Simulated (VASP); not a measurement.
# LiTlTe2: single point with PBE

LiTlTe2:

```
Li Te Tl
1.0
     4.74959    0.00000    0.00000
     0.00000    4.74959    0.00000
     0.00000    0.00000    6.58903
Li Te Tl
1 2 1
Direct
  0.00000 0.00000 0.00000
  0.00000 0.50000 0.22686
  0.50000 0.00000 0.77314
  0.50000 0.50000 0.50000
```

```yaml
Program: VASP 6.6.1
Task: single point
Functional: PBE
Potentials_or_basis: VASP PAW PBE potentials, release 64 (Li_sv, Te, Tl_d)
Cutoff: 520 eV
k_mesh: 4 × 4 × 4
Occupations: gaussian, width 0.01 eV
Spin: no spin polarisation
```

```yaml
Largest_force: 0.152 eV/Å
Band_gap_on_the_k_mesh: 0.02 eV
```

Forces in eV/Å, atoms in the order of the input:
```
Li   0.000  0.000  0.000
Te   0.000  0.000  0.152
Te   0.000  0.000 -0.152
Tl   0.000  0.000  0.000
```

Levels at points of the mesh, in eV from the valence-band top:
| k point | band 12 | band 13 | band 14 | band 15 | band 16 | band 17 |
| --- | --- | --- | --- | --- | --- | --- |
| (0.00, 0.00, 0.00) | -0.20 | 0.00 | 0.00 | 0.02 | 2.77 | 4.24 |
| (0.50, 0.00, 0.00) | -1.54 | -0.89 | -0.40 | 1.43 | 4.32 | 4.75 |
| (0.50, 0.50, 0.00) | -1.45 | -1.45 | -0.86 | 0.71 | 2.81 | 2.81 |
| (0.00, 0.00, 0.50) | -1.04 | -0.66 | -0.66 | 1.25 | 2.78 | 4.36 |
| (0.50, 0.00, 0.50) | -0.81 | -0.42 | -0.39 | 0.12 | 4.06 | 4.33 |
| (0.50, 0.50, 0.50) | -1.70 | -1.62 | -1.26 | 2.10 | 4.52 | 4.52 |

It took 39 s on 1 thread of Intel Xeon 8481C, with other jobs on the host, peak memory 0.28 GiB.

Caveat: spin-orbit coupling is left out, which moves the levels of the heavy elements. A k mesh can miss the band edges.
